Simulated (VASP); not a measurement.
Input of a VASP 6.6.1 run:

Contents of INCAR:

```
SYSTEM = TiC
  ALGO = Normal
  EDIFF = 1E-6
  ENCUT = 520
  GGA = PE
  ISIF = 2
  ISMEAR = 0
  LASPH = .True.
  LCHARG = .False.
  LREAL = .False.
  LWAVE = .False.
  NBANDS = 15
  NELM = 100
  PREC = Accurate
  SIGMA = 0.15
```

Contents of KPOINTS:

```
k-points
0
Gamma
  24 24 24
  0 0 0
```

The input POSCAR:

```
TiC
1.0
    0.0000000000      2.3289461384      2.1664615241
    2.0039769098      0.0000000000      2.1664615241
    2.0039769098      2.3289461384      0.0000000000
Ti C
1 1
Direct
    0.0000000000      0.0000000000      0.0000000000
    0.5000000000      0.5000000000      0.5000000000
```

Potentials or basis: VASP PAW PBE potentials, release 64 (Ti_sv, C).

Command:

```console
$ cat potpaw_PBE.64/Ti_sv/POTCAR potpaw_PBE.64/C/POTCAR > POTCAR
$ mpirun -np 1 vasp_std > vasp.out
```

What does it give for the band gap on the k mesh?

Zero (bands 8 and 9 overlap by 2.14 eV).

What does it give for the pressure?

9.8 GPa.

Stress tensor (GPa, compression positive):
```
 46.49   0.00   0.00
  0.00 -19.08   0.00
  0.00   0.00   1.91
```

Caveat: the cell differs from its parent crystal (strain -0.0750 x Voigt [1, -1, 0, 0, 0, 0]); the stress differs along the axes, from -19 to 46 GPa.

The PBE single point behind this (2 atoms in its input) needed 13 min of wall time on one MPI rank of Intel Xeon 8259CL. The host was shared with other jobs.
